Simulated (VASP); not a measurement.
# Li (a cell with a defect) in VASP: single point with LDA

Aim: the single point of Li (a cell with a defect) with LDA.

Program: VASP 6.6.1. These are calculated values, not measurements. Logs are shortened: lines on timing, memory, paths and dates and some standing lists are left out, and cuts for length are marked.

## Step 1: The cell of the first run

The cell holds a defect, 53 atoms: a = 10.087 Å, b = 10.087 Å, c = 10.087 Å, α = 90.00°, β = 90.00°, γ = 90.00°.

## Step 2: Single point, LDA

INCAR reads:

```
SYSTEM = Li
  PREC = Accurate
  ENCUT = 650
  EDIFF = 1E-6
  ISMEAR = 1
  SIGMA = 0.1
  LREAL = Auto
  LASPH = .TRUE.
  NELM = 120
  ALGO = Normal
  ISIF = 2
  LWAVE = .FALSE.
  LCHARG = .FALSE.
  GGA = CA
  NBANDS = 112
  GGA_COMPAT = .FALSE.
```

KPOINTS reads:

```
regular mesh
0
G
  1 1 1
  0 0 0
```

POSCAR reads:

```
Li
1.0
   10.0866518594      0.0000000000      0.0000000000
    0.0000000000     10.0866518594      0.0000000000
    0.0000000000      0.0000000000     10.0866518594
Li
53
Direct
    0.0000000000      0.0000000000      0.3423583915
    0.0000000000      0.0000000000      0.6576416085
    0.0000000000      0.3423583915      0.0000000000
    0.0000000000      0.3302649075      0.3302649075
    0.0000000000      0.3302649075      0.6697350925
    0.0000000000      0.6576416085      0.0000000000
    0.0000000000      0.6697350925      0.3302649075
    0.0000000000      0.6697350925      0.6697350925
    0.3423583915      0.0000000000      0.0000000000
    0.3302649075      0.0000000000      0.3302649075
    0.3302649075      0.0000000000      0.6697350925
    0.3302649075      0.3302649075      0.0000000000
    0.3276782368      0.3276782368      0.3276782368
    0.3276782368      0.3276782368      0.6723217632
    0.3302649075      0.6697350925      0.0000000000
    0.3276782368      0.6723217632      0.3276782368
    0.3276782368      0.6723217632      0.6723217632
    0.6576416085      0.0000000000      0.0000000000
    0.6697350925      0.0000000000      0.3302649075
    0.6697350925      0.0000000000      0.6697350925
    0.6697350925      0.3302649075      0.0000000000
    0.6723217632      0.3276782368      0.3276782368
    0.6723217632      0.3276782368      0.6723217632
    0.6697350925      0.6697350925      0.0000000000
    0.6723217632      0.6723217632      0.3276782368
    0.6723217632      0.6723217632      0.6723217632
    0.1570718988      0.1570718988      0.1570718988
    0.1667122913      0.1667122913      0.5000000000
    0.1570718988      0.1570718988      0.8429281012
    0.1667122913      0.5000000000      0.1667122913
    0.1698529316      0.5000000000      0.5000000000
    0.1667122913      0.5000000000      0.8332877087
    0.1570718988      0.8429281012      0.1570718988
    0.1667122913      0.8332877087      0.5000000000
    0.1570718988      0.8429281012      0.8429281012
    0.5000000000      0.1667122913      0.1667122913
    0.5000000000      0.1698529316      0.5000000000
    0.5000000000      0.1667122913      0.8332877087
    0.5000000000      0.5000000000      0.1698529316
    0.5000000000      0.5000000000      0.5000000000
    0.5000000000      0.5000000000      0.8301470684
    0.5000000000      0.8332877087      0.1667122913
    0.5000000000      0.8301470684      0.5000000000
    0.5000000000      0.8332877087      0.8332877087
    0.8429281012      0.1570718988      0.1570718988
    0.8332877087      0.1667122913      0.5000000000
    0.8429281012      0.1570718988      0.8429281012
    0.8332877087      0.5000000000      0.1667122913
    0.8301470684      0.5000000000      0.5000000000
    0.8332877087      0.5000000000      0.8332877087
    0.8429281012      0.8429281012      0.1570718988
    0.8332877087      0.8332877087      0.5000000000
    0.8429281012      0.8429281012      0.8429281012
```

Potentials or basis: VASP PAW LDA potentials, release 64 (Li_sv).

Started as:

```sh
> cat potpaw_LDA.64/Li_sv/POTCAR > POTCAR
> mpirun -np 1 vasp_gam > vasp.out
```

OUTCAR:

```text
SYSTEM = Li
   PREC = Accurate
   ENCUT = 650
   EDIFF = 1E-6
   ISMEAR = 1
   LREAL = Auto
   LASPH = .TRUE.
   NELM = 120
   ISIF = 2
   GGA = CA

 ion  position               nearest neighbor table
   1  0.000  0.000  0.342-
   2  0.000  0.000  0.658-
   3  0.000  0.342  0.000-
   4  0.000  0.330  0.330-
   5  0.000  0.330  0.670-
   6  0.000  0.658  0.000-
[... 45 lines left out ...]
  52  0.833  0.833  0.500-
  53  0.843  0.843  0.843-

  LATTYP: Found a simple cubic cell.
 ALAT       =    10.0866518594

  Lattice vectors:

 A1 = (  10.0866518594,   0.0000000000,   0.0000000000)
 A2 = (   0.0000000000,  10.0866518594,   0.0000000000)
 A3 = (   0.0000000000,   0.0000000000,  10.0866518594)

Analysis of symmetry for initial positions (statically):
=====================================================================
 Subroutine PRICEL returns:
 Original cell was already a primitive cell.

 Routine SETGRP: Setting up the symmetry group for a
 simple cubic supercell.

 Subroutine GETGRP returns: Found 48 space group operations
 (whereof 48 operations were pure point group operations)
 out of a pool of 48 trial point group operations.

The static configuration has the point symmetry O_h .

Analysis of symmetry for dynamics (positions and initial velocities):
=====================================================================
 Subroutine PRICEL returns:
 Original cell was already a primitive cell.

 Routine SETGRP: Setting up the symmetry group for a
 simple cubic supercell.

 Subroutine GETGRP returns: Found 48 space group operations
 (whereof 48 operations were pure point group operations)
 out of a pool of 48 trial point group operations.

The dynamic configuration has the point symmetry O_h .

 Subroutine INISYM returns: Found 48 space group operations
 (whereof 48 operations are pure point group operations),
 and found     1 'primitive' translations

----------------------------------------------------------------------------------------

                                     Primitive cell

  volume of cell :    1026.2215

  direct lattice vectors                    reciprocal lattice vectors
    10.086651859  0.000000000  0.000000000     0.099140925  0.000000000  0.000000000
     0.000000000 10.086651859  0.000000000     0.000000000  0.099140925  0.000000000
     0.000000000  0.000000000 10.086651859     0.000000000  0.000000000  0.099140925

[... 166 lines left out ...]
   NFREE  =      0    steps in history (QN), initial steepest desc. (CG)
   ISIF   =      2    stress and relaxation
   ISYM   =      2    0-nonsym 1-usesym 2-fastsym
   POTIM  = 0.5000    time-step for ionic-motion
   TEBEG  =    0.0;   TEEND  =   0.0 temperature during run
   PSTRESS=    0.0 pullay stress
   NELECT =     159.0000    total number of electrons
   NUPDOWN=      -1.0000    fix difference up-down
   EMIN   =  10.00;   EMAX   =-10.00  energy-range for DOS
   EFERMI =   0.00;   METHOD = LEGACY
   ISMEAR =     1;   SIGMA  =   0.10  broadening in eV -4-tet -1-fermi 0-gaus
   EFERMI_NEDOS =   21; number of points for ismear=-14 and -15
   IALGO  =     38    algorithm
   IMIX   =      4    mixing-type and parameters
     AMIX     =   0.40;   BMIX     =  1.00
     AMIX_MAG =   1.60;   BMIX_MAG =  1.00
  volume/ion in A,a.u.               =      19.36       130.67
  Fermi-wavevector in a.u.,A,eV,Ry     =   0.879279  1.661597 10.519100  0.773132
  Thomas-Fermi vector in A             =   1.999481
   LORBIT       =      0    0 simple, 1 ext, 2 COOP (PROOUT), +10 PAW based schemes
   GGA     = CA    functional components
   LHFCALC =     F    Hartree Fock is set to
   AEXX    =    0.0000 exact exchange contribution
   IVDW    =     0    specifies the selected vdW correction
   LEPSILON=     F    determine dielectric tensor
   LRPA    =     F    only Hartree local field effects (RPA)
 non-spin polarized calculation
 Methfessel and Paxton  Order N= 1 SIGMA  =   0.10
  energy-cutoff  :      650.00
  volume of cell :     1026.22
 maximum number of plane-waves:     19249
 NGX is ok and might be reduce to    84

 number of electron     158.9999833 magnetization

 Free energy of the ion-electron system (eV)
  ---------------------------------------------------
  ext. energy  EPLUGINS =         0.00000000
  ---------------------------------------------------
  free energy    TOTEN  =      -111.74041857 eV

  energy without entropy =     -111.72258111  energy(sigma->0) =     -111.73447275

 E-fermi :   0.4404     XC(G=0):  -7.2554

 val. band max:        0.3996702742   @ k =   0.0000   0.0000   0.0000
 cond. band min:       1.5190088909   @ k =   0.0000   0.0000   0.0000
 fundamental gap:      1.1193386167
 Fermi energy:         0.4404364895

 k-point     1 :       0.0000    0.0000    0.0000
  band No.  band energies     occupation
      1     -44.9113      2.00000
      2     -44.8598      2.00000
      3     -44.8585      2.00000
      4     -44.8585      2.00000
      5     -44.8575      2.00000
      6     -44.8575      2.00000
[... 83 lines left out ...]
     90       1.6747     -0.00000
     91       1.6747     -0.00000
 [bands above 91 left out]

------------------------ aborting loop because EDIFF is reached ----------------------------------------

  FORCE on cell =-STRESS in cart. coord.  units (eV):
  Direction    XX          YY          ZZ          XY          YZ          ZX
  --------------------------------------------------------------------------------------
  -------------------------------------------------------------------------------------
  Total       -3.8726150     -3.8726150     -3.8726150      0.0000000     -0.0000000      0.0000000
  in kB       -6.0460789     -6.0460789     -6.0460789      0.0000000     -0.0000000      0.0000000
  external PRESSURE =      -6.0460789 kB  Pullay stress =       0.0000000 kB

 VOLUME and BASIS-vectors are now :
 -----------------------------------------------------------------------------
  energy-cutoff  :      650.00
  volume of cell :     1026.22
      direct lattice vectors                 reciprocal lattice vectors
    10.086651859  0.000000000  0.000000000     0.099140925  0.000000000  0.000000000
     0.000000000 10.086651859  0.000000000     0.000000000  0.099140925  0.000000000
     0.000000000  0.000000000 10.086651859     0.000000000  0.000000000  0.099140925

 POSITION                                       TOTAL-FORCE (eV/Angst)
 -----------------------------------------------------------------------------------
      0.00000      0.00000      3.45325        -0.000000      0.000000      0.000275
      0.00000      0.00000      6.63340        -0.000000      0.000000     -0.000275
      0.00000      3.45325      0.00000        -0.000000      0.000275     -0.000000
      0.00000      3.33127      3.33127        -0.000000      0.030102      0.030102
      0.00000      3.33127      6.75538        -0.000000      0.030102     -0.030102
      0.00000      6.63340      0.00000        -0.000000     -0.000275     -0.000000
[... 45 lines left out ...]
      8.40508      8.40508      5.04333         0.002053      0.002053     -0.000000
      8.50232      8.50232      8.50232         0.010456      0.010456      0.010456
 -----------------------------------------------------------------------------------
    total drift:                                0.000000      0.000000      0.000000

  FREE ENERGIE OF THE ION-ELECTRON SYSTEM (eV)
  ---------------------------------------------------
  free  energy   TOTEN  =      -111.7404185680 eV

  energy  without entropy=     -111.7225811139  energy(sigma->0) =     -111.73447275
```

It took 3.5 min on 1 thread of Intel Xeon 8481C, shared host; peak memory 0.65 GiB.

Results:

```yaml
Free_energy: -111.7404 eV
Pressure: -0.6 GPa
Largest_force: 0.043 eV/Å
Band_gap_on_the_k_mesh: zero (an odd number of electrons rules out a gap without spin polarisation)
```

Forces in eV/Å, atoms in the order of the input:
```
Li   0.000  0.000  0.000
Li   0.000  0.000  0.000
Li   0.000  0.000  0.000
Li   0.000  0.030  0.030
Li   0.000  0.030 -0.030
Li   0.000  0.000  0.000
Li   0.000 -0.030  0.030
Li   0.000 -0.030 -0.030
Li   0.000  0.000  0.000
Li   0.030  0.000  0.030
Li   0.030  0.000 -0.030
Li   0.030  0.030  0.000
Li  -0.019 -0.019 -0.019
Li  -0.019 -0.019  0.019
Li   0.030 -0.030  0.000
Li  -0.019  0.019 -0.019
Li  -0.019  0.019  0.019
Li   0.000  0.000  0.000
Li  -0.030  0.000  0.030
Li  -0.030  0.000 -0.030
Li  -0.030  0.030  0.000
Li   0.019 -0.019 -0.019
Li   0.019 -0.019  0.019
Li  -0.030 -0.030  0.000
Li   0.019  0.019 -0.019
Li   0.019  0.019  0.019
Li  -0.010 -0.010 -0.010
Li  -0.002 -0.002  0.000
Li  -0.010 -0.010  0.010
Li  -0.002  0.000 -0.002
Li  -0.017  0.000  0.000
Li  -0.002  0.000  0.002
Li  -0.010  0.010 -0.010
Li  -0.002  0.002  0.000
Li  -0.010  0.010  0.010
Li   0.000 -0.002 -0.002
Li   0.000 -0.017  0.000
Li   0.000 -0.002  0.002
Li   0.000  0.000 -0.017
Li   0.000  0.000  0.000
Li   0.000  0.000  0.017
Li   0.000  0.002 -0.002
Li   0.000  0.017  0.000
Li   0.000  0.002  0.002
Li   0.010 -0.010 -0.010
Li   0.002 -0.002  0.000
Li   0.010 -0.010  0.010
Li   0.002  0.000 -0.002
Li   0.017  0.000  0.000
Li   0.002  0.000  0.002
Li   0.010  0.010 -0.010
Li   0.002  0.002  0.000
Li   0.010  0.010  0.010
```

Levels at points of the mesh, in eV from the Fermi level:
| k point | band 76 | band 77 | band 78 | band 79 | band 80 | band 81 | band 82 | band 83 | band 84 | band 85 |
| --- | --- | --- | --- | --- | --- | --- | --- | --- | --- | --- |
| (0.00, 0.00, 0.00) | -0.08 | -0.05 | -0.05 | -0.05 | -0.04 | 1.08 | 1.08 | 1.11 | 1.11 | 1.11 |

Caveat: the k points lie up to 0.62 Å⁻¹ apart, too coarse for converged energies and pressures of a metal.

The gap in the log of VASP goes by the Fermi energy; the results here count the filled bands.